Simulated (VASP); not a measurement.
Set up this calculation in VASP 6.6.1, as the native input.

```yaml
Task: relaxation of the atoms
Functional: LDA
Potentials_or_basis: VASP PAW LDA potentials, release 64 (Al)
Cutoff: 520 eV
k_mesh: 5 × 4 × 1
Occupations: gaussian, width 0.1 eV
Spin: no spin polarisation
Dipole_correction: yes
Atoms_held_fixed_from_0: "[0, 1, 2, 3, 4, 5, 6, 7, 8, 9, 10, 11, 12, 13, 14, 15]"
Further_INCAR_settings: LREAL = Auto; ALGO = Fast; EDIFF = 1e-07; IBRION = 2; EDIFFG = -0.025; NSW = 36
Atoms_held_along_some_axes_from_0: atom 16 along a and b
```

The structure of Al lies in POSCAR:

```
Al
1.0
    5.6343731020      0.0000000000      0.0000000000
    0.0000000000      7.9682068563      0.0000000000
    0.0000000000      0.0000000000     19.6723116275
Al
17
Selective dynamics
Direct
    0.2500000000      0.2500000000      0.2033314679  F F F
    0.2500000000      0.7500000000      0.2033314679  F F F
    0.7500000000      0.2500000000      0.2033314679  F F F
    0.7500000000      0.7500000000      0.2033314679  F F F
    0.0000000000      0.0000000000      0.2749343025  F F F
    0.0000000000      0.5000000000      0.2749343025  F F F
    0.5000000000      0.0000000000      0.2749343025  F F F
    0.5000000000      0.5000000000      0.2749343025  F F F
    0.2500000000      0.2500000000      0.3484027381  F F F
    0.2500000000      0.7500000000      0.3484027381  F F F
    0.7500000000      0.2500000000      0.3484027381  F F F
    0.7500000000      0.7500000000      0.3484027381  F F F
    0.0000000000      0.0000000000      0.4154220298  F F F
    0.0000000000      0.5000000000      0.4154220298  F F F
    0.5000000000      0.0000000000      0.4154220298  F F F
    0.5000000000      0.5000000000      0.4154220298  F F F
    0.2500000000      0.0625000000      0.5197286763  F F T
```

These files were run (other wordings do the same):

INCAR

```
ALGO = Fast
DIPOL = 0.5 0.5 0.323
EDIFF = 1E-7
EDIFFG = -0.025
ENCUT = 520
IBRION = 2
IDIPOL = 3
ISIF = 2
ISMEAR = 0
KPAR = 4
LASPH = True
LCHARG = False
LDIPOL = True
LREAL = Auto
LWAVE = False
NELM = 60
NSW = 36
PREC = Accurate
SIGMA = 0.1
```

KPOINTS

```
k-points
0
Gamma
  5 4 1
```

Potentials or basis: VASP PAW LDA potentials, release 64 (Al).

Command:

```console
$ cat potpaw_LDA.64/Al/POTCAR > POTCAR
$ mpirun -np 4 vasp_std > vasp.out
```

It gave:

```
Energy gained by relaxing : 1.9 meV/atom
Ionic steps               : 4
Band gap on the k mesh    : zero (an odd number of electrons rules out a gap without spin polarisation)
```

Wall time 4.1 min on 4 MPI ranks on Oxide Virtual Turin-like Processor, on a shared host, peak memory 0.61 GiB a rank.
